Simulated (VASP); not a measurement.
Here is a VASP 6.6.1 calculation.

POSCAR

```
CeO2
1.0
    0.0000000000      2.7321199119      2.7321199119
    2.7321199119      0.0000000000      2.7321199119
    2.7321199119      2.7321199119      0.0000000000
Ce O
1 2
Direct
    0.0000000000      0.0000000000      0.0000000000
    0.2500000000      0.2500000000      0.2500000000
    0.7500000000      0.7500000000      0.7500000000
```

INCAR.step1

```
ALGO     = Normal         # electronic algorithm
EDIFF    = 1E-5           # SCF threshold, eV
ENCUT    = 800            # plane-wave cutoff, eV
GGA      = PE             # functional
GGA_COMPAT= F            
ISMEAR   = 0              # smearing method
LASPH    = T              # aspherical terms in the spheres
LCHARG   = F              # write CHGCAR
LMAXMIX  = 6              # l up to which the mixer works
LREAL    = F              # projectors in reciprocal space
LWAVE    = T              # write WAVECAR
NBANDS   = 19             # bands
NELM     = 200            # most SCF steps
PREC     = Accurate       # precision mode
SIGMA    = 0.05           # smearing width, eV
```

The input INCAR.step2:

```
ALGO     = Normal         # electronic algorithm
EDIFF    = 1E-6           # SCF threshold, eV
ENCUT    = 800            # plane-wave cutoff, eV
GGA_COMPAT= F            
ISIF     = 2              # what is computed and relaxed
ISMEAR   = 0              # smearing method
ISTART   = 1            
LASPH    = T              # aspherical terms in the spheres
LCHARG   = F              # write CHGCAR
LMAXMIX  = 6              # l up to which the mixer works
LMIXTAU  = T            
LREAL    = F              # projectors in reciprocal space
LWAVE    = F              # write WAVECAR
METAGGA  = R2SCAN         # meta-GGA
NBANDS   = 19             # bands
NELM     = 200            # most SCF steps
PREC     = Accurate       # precision mode
SIGMA    = 0.05           # smearing width, eV
```

Contents of KPOINTS:

```
k-points
0
Gamma
  8 8 8
```

Potentials or basis: VASP PAW PBE potentials, release 64 (Ce, O).

Launch:

```bash
$ cat potpaw_PBE.64/Ce/POTCAR potpaw_PBE.64/O/POTCAR > POTCAR
$ cp INCAR.step1 INCAR
$ mpirun -np 1 vasp_std > vasp.out
$ cp INCAR.step2 INCAR
$ mpirun -np 1 vasp_std > vasp.out
```

**Question.** Predict the band gap on the k mesh.

**Answer.** 2.12 eV (least direct gap 2.24 eV).

**Question.** What does it give for the pressure?

**Answer.** -2.8 GPa.

Caveat: the PAW data sets were made with another functional, which shifts forces and pressure a little; spin-orbit coupling is left out, which moves the levels of the heavy elements. r2SCAN opens gaps a little over a GGA but as a rule still falls short of measured ones.

Run time: the r2SCAN single point behind this (3 atoms in its input) took 4 min of wall time on one MPI rank of Intel Xeon 8481C. The host was shared, so the time is rough.
